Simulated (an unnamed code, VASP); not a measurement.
# MgO: VASP beside the unnamed code

INCAR

```
SYSTEM = MgO
PREC = Accurate
ENCUT = 520
EDIFF = 1E-6
ISMEAR = 0
SIGMA = 0.05
LREAL = .FALSE.
LASPH = .TRUE.
NELM = 100
ALGO = Normal
ISIF = 2
LWAVE = .FALSE.
LCHARG = .FALSE.
LDIPOL = .TRUE.
IDIPOL = 3
DIPOL = 0.5 0.5 0.500
GGA = PS
NBANDS = 41
```

File KPOINTS:

```
regular mesh
0
G
  8 8 1
  0 0 0
```

The input POSCAR:

```
MgO
1.0
    2.9804294380      0.0000000000      0.0000000000
    0.0000000000      2.9804294380      0.0000000000
    0.0000000000      0.0000000000     34.6940393200
Mg O
7 7
Direct
    0.4999999999      0.4999999999      0.3184150898
    0.9999999999      0.0000000000      0.3783856701
    0.4999999999      0.4999999999      0.4392766563
    0.9999999999      0.0000000000      0.5000000005
    0.4999999999      0.4999999999      0.5607233446
    0.9999999999      0.0000000000      0.6216143308
    0.4999999999      0.4999999999      0.6815849111
    0.9999999999      0.0000000000      0.3170573452
    0.4999999999      0.4999999999      0.3786196540
    0.9999999999      0.0000000000      0.4392392825
    0.4999999999      0.4999999999      0.4999999999
    0.9999999999      0.0000000000      0.5607607174
    0.4999999999      0.4999999999      0.6213803457
    0.9999999999      0.0000000000      0.6829426548
```

Input for the unnamed code:

```yaml
crystal:
  lattice:
    - [2.980429438, 0.0, 0.0]
    - [0.0, 2.980429438, 0.0]
    - [0.0, 0.0, 34.69403932]
  atoms:
    - { symbol: Mg, position: [0.4999999999, 0.4999999999, 0.3184150898] }
    - { symbol: O, position: [0.9999999999, 0.0, 0.3170573452] }
    - { symbol: Mg, position: [0.9999999999, 0.0, 0.3783856701] }
    - { symbol: O, position: [0.4999999999, 0.4999999999, 0.378619654] }
    - { symbol: Mg, position: [0.4999999999, 0.4999999999, 0.4392766563] }
    - { symbol: O, position: [0.9999999999, 0.0, 0.4392392825] }
    - { symbol: Mg, position: [0.9999999999, 0.0, 0.5000000005] }
    - { symbol: O, position: [0.4999999999, 0.4999999999, 0.4999999999] }
    - { symbol: Mg, position: [0.4999999999, 0.4999999999, 0.5607233446] }
    - { symbol: O, position: [0.9999999999, 0.0, 0.5607607174] }
    - { symbol: Mg, position: [0.9999999999, 0.0, 0.6216143308] }
    - { symbol: O, position: [0.4999999999, 0.4999999999, 0.6213803457] }
    - { symbol: Mg, position: [0.4999999999, 0.4999999999, 0.6815849111] }
    - { symbol: O, position: [0.9999999999, 0.0, 0.6829426548] }
basis:
  ecutwfc: 420
kpoints:
  mp_grid: { grid: [8, 8, 1] }
scf:
  occupations: { method: gaussian, width: 0.05 }
  n_extra_bands: 4
hamiltonian:
  xc: pbesol
  pseudopotentials: { kind: paw, paw: { folder: soft_1 } }
output:
  eigenvalues: true
  forces: true
  stress: false
efield:
  axis: 3
  dipole_correction: true
```

Alike in both runs: task single point; functional PBEsol; k mesh 8 × 8 × 1; occupations gaussian, width 0.05 eV; no spin polarisation.

|  | VASP | unnamed code |
| --- | --- | --- |
| version | VASP 6.6.1 | unnamed code |
| potentials or method | VASP PAW PBE potentials, release 64 (Mg, O) | plane-wave PAW, scalar-relativistic |
| plane-wave cutoff (eV) | 520 | 420 |
| valence electrons in the cell | 56 | 112 |

VASP gave:

- gap on the k mesh at the Fermi level (eV): 3.72
- rms of the force components (eV/Å): 0.004

Q: Estimate the unnamed code's values.

A: gap on the k mesh at the Fermi level (eV): 3.74; rms of the force components (eV/Å): 0.000.

VASP's potentials were made for PBE, not for PBEsol, and the unnamed code warns of the same on its side. VASP's potentials hold 56 valence electrons a cell and the unnamed code's 112, so a difference there can come from the potentials and not from the codes.

Run times:

|  | VASP | unnamed code |
| --- | --- | --- |
| wall time | not given | 5.7 s |
| run on | 1 core | 8 threads |
| processor | Intel Xeon Platinum 8375C (Ice Lake) | Arm Neoverse V1 |
| launch command | `mpirun -np 1 vasp_std > vasp.out` | `dft run input.yaml --threads 8 --pin off --max-ram 18432MiB --backend cpu --events-out ev --progress --plain --runs-dir out` |

Each time is that of a single run on a host shared with other jobs, which can slow it. A time includes anything else that the run computed. The unnamed code was a development build.
